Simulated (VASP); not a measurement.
## Sc3Al: single point with PBE

The system is Sc3Al.

```
Sc Al
1.0
     2.92775    0.00000    0.00000
     0.00000    2.92775    0.00000
     0.00000    0.00000    8.28093
Sc Al
3 1
Direct
  0.00000 0.00000 0.00000
  0.50000 0.50000 0.25000
  0.50000 0.50000 0.75000
  0.00000 0.00000 0.50000
```

```
Program                : VASP 6.6.1
Task                   : single point
Functional             : PBE
Potentials or basis    : VASP PAW PBE potentials, release 64 (Sc_sv, Al)
Cutoff                 : 520 eV
k mesh                 : 6 × 6 × 2
Occupations            : gaussian, width 0.1 eV
Spin                   : no spin polarisation
Dipole correction      : no
Further INCAR settings : ALGO = Fast; EDIFF = 1e-07; NBANDS = 26
```

The pressure is 19.5 GPa, the largest force is 1.353 eV/Å and the band gap on the k mesh is zero (bands 18 and 19 overlap by 1.16 eV).

Forces in eV/Å, atoms in the order of the input:
```
Sc   0.000  0.000  0.000
Sc   0.000  0.000  1.353
Sc   0.000  0.000 -1.353
Al   0.000  0.000  0.000
```

Stress tensor (GPa, compression positive):
```
20.23  0.00  0.00
 0.00 20.23  0.00
 0.00  0.00 18.04
```

Levels at points of the mesh, in eV from the Fermi level:
| k point | band 14 | band 15 | band 16 | band 17 | band 18 | band 19 | band 20 | band 21 | band 22 | band 23 |
| --- | --- | --- | --- | --- | --- | --- | --- | --- | --- | --- |
| (0.00, 0.00, 0.00) | -4.18 | -4.08 | -1.92 | -0.87 | 0.07 | 1.30 | 1.35 | 2.38 | 2.38 | 2.53 |
| (0.50, 0.00, 0.00) | -3.60 | -1.75 | -1.61 | -1.07 | -0.02 | 0.79 | 0.80 | 1.27 | 1.50 | 2.12 |
| (0.50, 0.50, 0.00) | -1.78 | -1.78 | -1.48 | -1.48 | -0.77 | -0.77 | 1.62 | 1.99 | 1.99 | 2.09 |
| (0.00, 0.00, 0.50) | -5.20 | -2.68 | -2.03 | -0.82 | -0.05 | 0.64 | 1.44 | 2.25 | 2.25 | 2.41 |
| (0.50, 0.00, 0.50) | -3.64 | -1.84 | -1.04 | -1.03 | -0.81 | 0.76 | 0.83 | 1.42 | 1.47 | 2.09 |
| (0.50, 0.50, 0.50) | -2.31 | -1.69 | -1.69 | -1.67 | 0.10 | 0.10 | 0.49 | 0.49 | 1.02 | 3.08 |

It took 74 s on 1 thread of Intel Xeon 8259CL, with other jobs on the host, peak memory 0.2 GiB.

Caveat: the k points lie up to 0.38 Å⁻¹ apart, too coarse for converged energies and pressures of a metal; forces of over 1 eV/Å act on the atoms, so gaps and moduli don't describe the material at rest.
